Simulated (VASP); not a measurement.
# Ta3Zn (P1) in VASP: single point with PBE

Aim: the single point of Ta3Zn with PBE.

Program: VASP 6.6.1. These are calculated values, not measurements. Logs are shortened: lines on timing, memory, paths and dates and some standing lists are left out, and cuts for length are marked.

### Step 1. The cell of the first run

The typed cell holds 4 atoms: a = 3.989 Å, b = 4.155 Å, c = 4.187 Å, α = 88.96°, β = 91.45°, γ = 84.96°.

### Step 2. Single point, PBE

INCAR

```
SYSTEM = Ta3Zn
PREC = Accurate
ENCUT = 500
EDIFF = 1E-6
ISMEAR = -1
SIGMA = 0.15
LREAL = .FALSE.
LASPH = .TRUE.
NELM = 120
ALGO = Normal
ISIF = 2
LWAVE = .FALSE.
LCHARG = .FALSE.
GGA = PE
NBANDS = 30
GGA_COMPAT = .FALSE.
```

KPOINTS

```
Automatic mesh
0
Gamma
  2 2 2
  0.5 0.5 0.5
```

POSCAR

```
Ta3Zn
1.0
    3.9848440000      0.1792160000     -0.0524730000
    0.1792160000      4.1509930000      0.0390870000
   -0.0524730000      0.0390870000      4.1860370000
Zn Ta
1 3
Direct
    0.7530380000      0.1567800000      0.1525660000
    0.7980210000      0.5357850000      0.5010130000
    1.3051240000      0.0844240000      0.5675860000
    1.2588730000      0.5945380000      0.0197220000
```

Potentials or basis: VASP PAW PBE potentials, release 64 (Zn, Ta_pv).

On the command line:

```bash
$ cat potpaw_PBE.64/Zn/POTCAR potpaw_PBE.64/Ta_pv/POTCAR > POTCAR
$ mpirun -np 1 vasp_std > vasp.out
```

OUTCAR:

```text
SYSTEM = Ta3Zn
   PREC = Accurate
   ENCUT = 500
   EDIFF = 1E-6
   ISMEAR = -1
   LREAL = .FALSE.
   LASPH = .TRUE.
   NELM = 120
   ISIF = 2
   GGA = PE

 ion  position               nearest neighbor table
   1  0.753  0.157  0.153-   2 2.18   3 2.56   4 2.60   3 2.76   4 2.89   2 2.93   4 3.02   3 3.03
                             2 3.14   4 3.23
   2  0.798  0.536  0.501-   1 2.18   3 2.64   4 2.78   4 2.84   3 2.85   3 2.90   4 2.90   1 2.93
                             4 3.09   1 3.14   3 3.19
   3  0.305  0.084  0.568-   1 2.56   2 2.64   1 2.76   4 2.78   2 2.85   4 2.86   2 2.90   1 3.03
                             4 3.09   4 3.11   2 3.19
   4  0.259  0.595  0.020-   1 2.60   3 2.78   2 2.78   2 2.84   3 2.86   1 2.89   2 2.90   1 3.02
                             3 3.09   2 3.09   3 3.11   1 3.23

  LATTYP: Found a triclinic cell.
 ALAT       =     5.8445397636
 B/A-ratio  =     0.7163178806
 C/A-ratio  =     1.0278857309
 COS(alpha) =     0.0041859608
 COS(beta)  =     0.5361736144
 COS(gamma) =     0.7033842656

  Lattice vectors:

 A1 = (  -0.2316890000,  -4.1119060000,   4.1469500000)
 A2 = (  -0.0524730000,   0.0390870000,   4.1860370000)
 A3 = (  -4.1640600000,  -4.3302090000,   0.0133860000)

Analysis of symmetry for initial positions (statically):
=====================================================================
 Subroutine PRICEL returns:
 Original cell was already a primitive cell.

 Routine SETGRP: Setting up the symmetry group for a
 triclinic supercell.

 Subroutine GETGRP returns: Found  1 space group operations
 (whereof  1 operations were pure point group operations)
 out of a pool of  2 trial point group operations.

The static configuration has the point symmetry C_1 .

Analysis of symmetry for dynamics (positions and initial velocities):
=====================================================================
 Subroutine PRICEL returns:
 Original cell was already a primitive cell.

 Routine SETGRP: Setting up the symmetry group for a
 triclinic supercell.

 Subroutine GETGRP returns: Found  1 space group operations
 (whereof  1 operations were pure point group operations)
 out of a pool of  2 trial point group operations.

The dynamic configuration has the point symmetry C_1 .

 Subroutine INISYM returns: Found  1 space group operations
 (whereof  1 operations are pure point group operations),
 and found     1 'primitive' translations

----------------------------------------------------------------------------------------

                                     Primitive cell

  volume of cell :      69.0888

  direct lattice vectors                    reciprocal lattice vectors
     3.984844000  0.179216000 -0.052473000     0.251483395 -0.010888248  0.003254075
     0.179216000  4.150993000  0.039087000    -0.010888248  0.241398814 -0.002390541
    -0.052473000  0.039087000  4.186037000     0.003254075 -0.002390541  0.238952544

  length of vectors
     3.989217153  4.155043809  4.186548337     0.251740027  0.241656070  0.238986656

  position of ions in fractional coordinates (direct lattice)
     0.753038000  0.156780000  0.152566000
     0.798021000  0.535785000  0.501013000
     0.305124000  0.084424000  0.567586000
     0.258873000  0.594538000  0.019722000

  ion indices of the primitive-cell ions
   primitive index   ion index
                 1           1
                 2           2
                 3           3
                 4           4

----------------------------------------------------------------------------------------

 KPOINTS: Automatic mesh

Automatic generation of k-mesh.
 Grid dimensions read from file:
 generate k-points for:    2    2    2

 Generating k-lattice:

  Cartesian coordinates                     Fractional coordinates (reciprocal lattice)
     0.125741698 -0.005444124  0.001627037     0.500000000  0.000000000  0.000000000
    -0.005444124  0.120699407 -0.001195271    -0.000000000  0.500000000  0.000000000
     0.001627037 -0.001195271  0.119476272     0.000000000 -0.000000000  0.500000000

  Length of vectors
     0.125870013  0.120828035  0.119493328

  Shift w.r.t. Gamma in fractional coordinates (k-lattice)
     0.500000000  0.500000000  0.500000000

 Subroutine IBZKPT returns following result:
 ===========================================

 Found      4 irreducible k-points:

 Following reciprocal coordinates:
            Coordinates               Weight
  0.250000  0.250000  0.250000      2.000000
 -0.250000  0.250000  0.250000      2.000000
  0.250000 -0.250000  0.250000      2.000000
 -0.250000 -0.250000  0.250000      2.000000
   k-points           NKPTS =      4   k-points in BZ     NKDIM =      4   number of bands    NBANDS=     30
   number of dos      NEDOS =    301   number of ions     NIONS =      4
   total plane-waves  NPLWV =  28800
   dimension x,y,z NGX =    30 NGY =   30 NGZ =   32
   dimension x,y,z NGXF=    60 NGYF=   60 NGZF=   64
   ions per type =               1   3
   NGX,Y,Z   is equivalent  to a cutoff of  12.50, 12.00, 12.71 a.u.
   NGXF,Y,Z  is equivalent  to a cutoff of  25.00, 24.01, 25.41 a.u.
 SYSTEM =  Ta3Zn
   PREC   = accura    normal or accurate (medium, high low for compatibility)
   ISTART =      0    job   : 0-new  1-cont  2-samecut
   ICHARG =      2    charge: 1-file 2-atom 10-const
   ISPIN  =      1    spin polarized calculation?
   LNONCOLLINEAR =      F non collinear calculations
   LSORBIT =      F    spin-orbit coupling
   LASPH  =      T    aspherical Exc in radial PAW
   ENCUT  =  500.0 eV  36.75 Ry    6.06 a.u.   7.27  7.58  7.63*2*pi/ulx,y,z
   NELM   =    120;   NELMIN=  2; NELMDL= -5     # of ELM steps
   EDIFF  = 0.1E-05   stopping-criterion for ELM
   LREAL  =      F    real-space projection
   EDIFFG = 0.1E-04   stopping-criterion for IOM
   NSW    =      0    number of steps for IOM
   IBRION =     -1    ionic relax: 0-MD 1-quasi-New 2-CG
   NFREE  =      0    steps in history (QN), initial steepest desc. (CG)
   ISIF   =      2    stress and relaxation
   ISYM   =      2    0-nonsym 1-usesym 2-fastsym
   POTIM  = 0.5000    time-step for ionic-motion
   TEBEG  =    0.0;   TEEND  =   0.0 temperature during run
   PSTRESS=    0.0 pullay stress
   NELECT =      45.0000    total number of electrons
   NUPDOWN=      -1.0000    fix difference up-down
   EMIN   =  10.00;   EMAX   =-10.00  energy-range for DOS
   EFERMI =   0.00;   METHOD = LEGACY
   ISMEAR =    -1;   SIGMA  =   0.15  broadening in eV -4-tet -1-fermi 0-gaus
   EFERMI_NEDOS =   21; number of points for ismear=-14 and -15
   IALGO  =     38    algorithm
   IMIX   =      4    mixing-type and parameters
     AMIX     =   0.40;   BMIX     =  1.00
     AMIX_MAG =   1.60;   BMIX_MAG =  1.00
  volume/ion in A,a.u.               =      17.27       116.56
  Fermi-wavevector in a.u.,A,eV,Ry     =   1.419090  2.681690 27.399620  2.013815
  Thomas-Fermi vector in A             =   2.540147
   LORBIT       =      0    0 simple, 1 ext, 2 COOP (PROOUT), +10 PAW based schemes
   GGA     = PE    functional components
   LHFCALC =     F    Hartree Fock is set to
   AEXX    =    0.0000 exact exchange contribution
   IVDW    =     0    specifies the selected vdW correction
   LEPSILON=     F    determine dielectric tensor
   LRPA    =     F    only Hartree local field effects (RPA)
 non-spin polarized calculation
  energy-cutoff  :      500.00
  volume of cell :       69.09
 maximum number of plane-waves:      1758
 NGX is ok and might be reduce to    30
   NGX = 15   NGY = 15   NGZ = 15

 number of electron      45.0000008 magnetization

 Free energy of the ion-electron system (eV)
  ---------------------------------------------------
  ext. energy  EPLUGINS =         0.00000000
  ---------------------------------------------------
  free energy    TOTEN  =       -34.36003334 eV

  energy without entropy =      -34.06989113  energy(sigma->0) =      -34.21496224

 E-fermi :   5.0825     XC(G=0): -12.3481

 val. band max:        4.8237325048   @ k =  -0.2500  -0.2500   0.2500
 cond. band min:       5.0860028217   @ k =   0.2500   0.2500   0.2500
 fundamental gap:      0.2622703169
 Fermi energy:         5.0825013455

 k-point     1 :       0.2500    0.2500    0.2500
  band No.  band energies     occupation
      1     -29.5393      2.00000
      2     -29.2735      2.00000
      3     -29.1873      2.00000
      4     -29.0408      2.00000
      5     -28.9113      2.00000
      6     -28.8425      2.00000
[... 22 lines left out ...]
     29       8.9208      0.00000
     30       8.9669      0.00000

 k-point     2 :      -0.2500    0.2500    0.2500
  band No.  band energies     occupation
      1     -29.4248      2.00000
      2     -29.2938      2.00000
      3     -29.1756      2.00000
      4     -29.0471      2.00000
      5     -28.8856      2.00000
      6     -28.8050      2.00000
[... 22 lines left out ...]
     29       8.5597      0.00000
     30       8.9053      0.00000

 k-point     3 :       0.2500   -0.2500    0.2500
  band No.  band energies     occupation
      1     -29.3233      2.00000
      2     -29.2300      2.00000
      3     -29.1911      2.00000
      4     -29.1065      2.00000
      5     -28.9423      2.00000
      6     -28.7795      2.00000
[... 22 lines left out ...]
     29       8.4945      0.00000
     30       8.8011      0.00000

 k-point     4 :      -0.2500   -0.2500    0.2500
  band No.  band energies     occupation
      1     -29.5075      2.00000
      2     -29.3269      2.00000
      3     -29.1919      2.00000
      4     -29.0336      2.00000
      5     -28.9851      2.00000
      6     -28.7391      2.00000
[... 22 lines left out ...]
     29       8.9033      0.00000
     30       9.4277      0.00000

------------------------ aborting loop because EDIFF is reached ----------------------------------------

  FORCE on cell =-STRESS in cart. coord.  units (eV):
  Direction    XX          YY          ZZ          XY          YZ          ZX
  --------------------------------------------------------------------------------------
  -------------------------------------------------------------------------------------
  Total        2.6460878      8.9677009      8.1543452     -2.6186406      5.3042838      0.6410699
  in kB       61.3630975    207.9620718    189.1002551    -60.7265926    123.0069852     14.8664886
  external PRESSURE =     152.8084748 kB  Pullay stress =       0.0000000 kB

 VOLUME and BASIS-vectors are now :
 -----------------------------------------------------------------------------
  energy-cutoff  :      500.00
  volume of cell :       69.09
      direct lattice vectors                 reciprocal lattice vectors
     3.984844000  0.179216000 -0.052473000     0.251483395 -0.010888248  0.003254075
     0.179216000  4.150993000  0.039087000    -0.010888248  0.241398814 -0.002390541
    -0.052473000  0.039087000  4.186037000     0.003254075 -0.002390541  0.238952544

 POSITION                                       TOTAL-FORCE (eV/Angst)
 -----------------------------------------------------------------------------------
      3.02083      0.79171      0.60526         0.642087     -5.427994     -5.900523
      3.24972      2.38664      2.07633        -0.696149      6.053789      4.524526
      1.20122      0.42731      2.36323        -0.060678     -1.598097      0.585968
      1.13708      2.51509      0.09221         0.114740      0.972302      0.790030
 -----------------------------------------------------------------------------------
    total drift:                               -0.001314      0.001053     -0.000000

  FREE ENERGIE OF THE ION-ELECTRON SYSTEM (eV)
  ---------------------------------------------------
  free  energy   TOTEN  =       -34.3600333447 eV

  energy  without entropy=      -34.0698911300  energy(sigma->0) =      -34.21496224
```

Run time: 26 s. Hardware: 1 thread of Intel Xeon 8259CL, shared host; peak memory 0.17 GiB.

Results:

| Item | Value |
| --- | --- |
| Free energy | -34.3600 eV |
| Pressure | 15.3 GPa |
| Largest force | 8.043 eV/Å |
| Band gap on the k mesh | zero (an odd number of electrons rules out a gap without spin polarisation) |

Forces in eV/Å, atoms in the order of the input:
```
Zn   0.642 -5.428 -5.901
Ta  -0.696  6.054  4.525
Ta  -0.061 -1.598  0.586
Ta   0.115  0.972  0.790
```

Stress tensor (GPa, compression positive):
```
 6.14 -6.07  1.49
-6.07 20.80 12.30
 1.49 12.30 18.91
```

Levels at points of the mesh, in eV from the Fermi level:
```tsv
k point	band 19	band 20	band 21	band 22	band 23	band 24	band 25	band 26
(0.25, 0.25, 0.25)	-2.39	-1.50	-1.21	-0.58	0.00	0.32	2.02	2.76
```

Caveat: the k points lie up to 0.79 Å⁻¹ apart, too coarse for converged energies and pressures of a metal; spin-orbit coupling is left out, which moves the levels of the heavy elements; forces of over 1 eV/Å act on the atoms, so gaps and moduli don't describe the material at rest.
